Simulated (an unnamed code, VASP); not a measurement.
**ZrS2 in VASP and in the unnamed code**

Contents of INCAR:

```
ALGO = Normal ; DIPOL = 0.5 0.5 0.658
EDIFF = 1E-6 ; ENCUT = 400
GGA = PE ; GGA_COMPAT = F
IDIPOL = 3 ; ISIF = 2
ISMEAR = 0 ; IVDW = 12
LASPH = T ; LCHARG = F
LDIPOL = T ; LREAL = F
LWAVE = F ; NBANDS = 46
NELM = 120 ; NELMDL = -8
PREC = Accurate ; SIGMA = 0.04
```

Contents of KPOINTS:

```
k-points
0
Gamma
  9 9 1
```

File POSCAR:

```
ZrS2
1.0
    0.0000000287      6.3192983128      0.0000000000
   -5.4726728873     -3.1596491316      0.0000000000
    0.0000000000      0.0000000000     25.9702739144
S Zr
6 3
Direct
    0.0952379910      0.4761904414      0.5986840614
    0.7619046577      0.8095237748      0.5988692653
    0.4285713243      0.1428571081      0.6024403018
    0.7621094967      0.1425843046      0.7148326939
    0.4288441279      0.4766680840      0.7148326939
    0.0947603484      0.8093189357      0.7148326939
    0.7614495457      0.4752377066      0.6596063003
    0.4280737015      0.8099788868      0.6596063003
    0.0961907258      0.1433547309      0.6596063003
```

Input for the unnamed code:

```yaml
crystal:
  lattice:
    - [2.87e-08, 6.319297455, 0.0]
    - [-5.4726721444, -3.1596487026, 0.0]
    - [0.0, 0.0, 25.9702739144]
  atoms:
    - { symbol: S, position: [0.095237991, 0.4761904414, 0.5986840834] }
    - { symbol: S, position: [0.7619046577, 0.8095237748, 0.5988692889] }
    - { symbol: S, position: [0.4285713243, 0.1428571081, 0.6024403219] }
    - { symbol: Zr, position: [0.761449548, 0.4752377067, 0.6596063303] }
    - { symbol: Zr, position: [0.4280736992, 0.8099788844, 0.6596063303] }
    - { symbol: Zr, position: [0.0961907257, 0.1433547332, 0.6596063303] }
    - { symbol: S, position: [0.7621094943, 0.1425843034, 0.7148327328] }
    - { symbol: S, position: [0.428844129, 0.4766680827, 0.7148327328] }
    - { symbol: S, position: [0.0947603497, 0.8093189381, 0.7148327328] }
basis:
  ecutwfc: 420
kpoints:
  mp_grid: { grid: [9, 9, 1] }
hamiltonian:
  xc: pbe
  dispersion: d3bj
  pseudopotentials: { kind: paw, paw: { folder: soft_1 } }
scf:
  occupations: { method: gaussian, width: 0.04 }
  n_extra_bands: 9
  max_iter: 160
output:
  forces: true
  eigenvalues: true
  write_density: true
  write_potential: true
  elf: true
  volumetric_format: npy
efield:
  axis: 3
  dipole_correction: true
```

Alike in both runs: task single point; functional PBE; dispersion D3(BJ); k mesh 9 × 9 × 1; occupations gaussian, width 0.04 eV; no spin polarisation.

|  | VASP | unnamed code |
| --- | --- | --- |
| version | VASP 6.6.1 | unnamed code |
| potentials or method | VASP PAW PBE potentials, release 64 (S, Zr_sv), cutoff 400 eV | scalar-relativistic, plane waves, PAW |
| valence electrons in the cell | 72 | 72 |

|  | VASP | unnamed code | unnamed code less VASP |
| --- | --- | --- | --- |
| gap on the k mesh at the Fermi level (eV) | 1.00 | 1.00 | +0.003 |
| least direct gap on the mesh (eV) | 1.57 | 1.57 | -0.003 |
| rms of the force components (eV/Å) | 0.421 | 0.421 | 0.0000 |

Time and hardware:

|  | VASP | unnamed code |
| --- | --- | --- |
| wall time | not given | 5.3 s |
| run on | 1 core | 8 threads |
| processor | AMD EPYC 9R45 (Zen 5) | Intel Xeon 6975P-C (Granite Rapids) |
| launch command | `mpirun -np 1 vasp_std > vasp.out` | `dft run input.yaml --threads 8 --pin off --max-ram 24576MiB --backend cpu --events-out ev --progress --plain --runs-dir out` |

Each run was timed once on a shared host, so it is rough. A time includes anything else that the run computed. The unnamed code was a development build. These times show the scale of the cost.
